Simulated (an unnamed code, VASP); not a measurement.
**Two plane-wave programs on Na3Cl**

INCAR

```
SYSTEM = Na3Cl
PREC = Accurate
ENCUT = 520
EDIFF = 1E-7
ISMEAR = -1
SIGMA = 0.05
LREAL = .FALSE.
LASPH = .TRUE.
NELM = 100
ALGO = Normal
ISIF = 2
LWAVE = .FALSE.
LCHARG = .FALSE.
GGA = PS
NBANDS = 22
```

File KPOINTS:

```
Automatic mesh
0
G
  8 8 3
  0 0 0
```

The input POSCAR:

```
Na3Cl
1.0
    3.4864163500      0.0000000000      0.0000000000
    0.0000000000      3.4864163500      0.0000000000
    0.0000000000      0.0000000000      9.4869652300
Cl Na
1 3
Direct
   -0.0049800000      0.0081840000      0.0015140000
    0.4961450000      0.5008980000      0.1748940000
    0.5029430000      0.4939540000      0.8190910000
   -0.0022840000     -0.0041440000      0.5042720000
```

File input.yaml:

```yaml
crystal:
  lattice:
    - [3.48641635, 0.0, 0.0]
    - [0.0, 3.48641635, 0.0]
    - [0.0, 0.0, 9.48696523]
  atoms:
    - { symbol: Cl, position: [-0.00498, 0.008184, 0.001514] }
    - { symbol: Na, position: [0.496145, 0.500898, 0.174894] }
    - { symbol: Na, position: [0.502943, 0.493954, 0.819091] }
    - { symbol: Na, position: [-0.002284, -0.004144, 0.504272] }
hamiltonian:
  xc: pbesol
  pseudopotentials: { kind: paw }
kpoints:
  mp_grid: { grid: [8, 8, 3] }
scf:
  occupations: { method: fermi_dirac, width: 0.05 }
output:
  forces: true
  stress: true
  eigenvalues: true
```

Change from the starting cell: atoms moved at random, drawn with an rms of 0.05 Å.

Alike in both runs: task single point; functional PBEsol; k mesh 8 × 8 × 3; occupations fermi-dirac, width 0.05 eV; no spin polarisation.

|  | VASP | unnamed code |
| --- | --- | --- |
| version | VASP 6.6.1 | unnamed code |
| potentials or method | VASP PAW PBE potentials, release 64 (Cl, Na_pv) | unnamed-code PAW |
| plane-wave cutoff (eV) | 520 | 420 |
| valence electrons in the cell | 28 | 34 |

```csv
,VASP,unnamed code,unnamed code less VASP
gap on the k mesh at the Fermi level (eV),none,none,-
pressure (GPa),0.0,0.0,-0.01
"traceless stress, the component that is largest in VASP (GPa)",-0.17,-0.16,+0.003
rms of the force components (eV/Å),0.018,0.019,+0.0005
```

VASP's potentials were made for PBE, not for PBEsol. Atom by atom the forces differ by 0.001 eV/Å (rms over components). A gap of «none» marks a metal or a gap that the smearing closes. With one functional, cell and mesh, what is left measures potentials, basis and numerics. VASP's potentials hold 28 valence electrons a cell and the unnamed code's 34, so a difference there can come from the potentials and not from the codes.

Cost of the runs:

|  | VASP | unnamed code |
| --- | --- | --- |
| wall time | not given | 7.9 s |
| run on | 1 core | 2 threads |
| processor | Intel Xeon 8259CL | Intel Xeon Platinum 8375C (Ice Lake) |
| launch command | `mpirun -np 1 vasp_std > vasp.out` | `dft run input.yaml --threads 2 --pin off --max-ram 5632MiB --backend cpu --events-out ev --progress --plain --runs-dir out` |

Each time is that of a single run on a host shared with other jobs, which can slow it. A run may also have computed things that aren't shown. The unnamed code was a development build. These times show the scale of the cost.
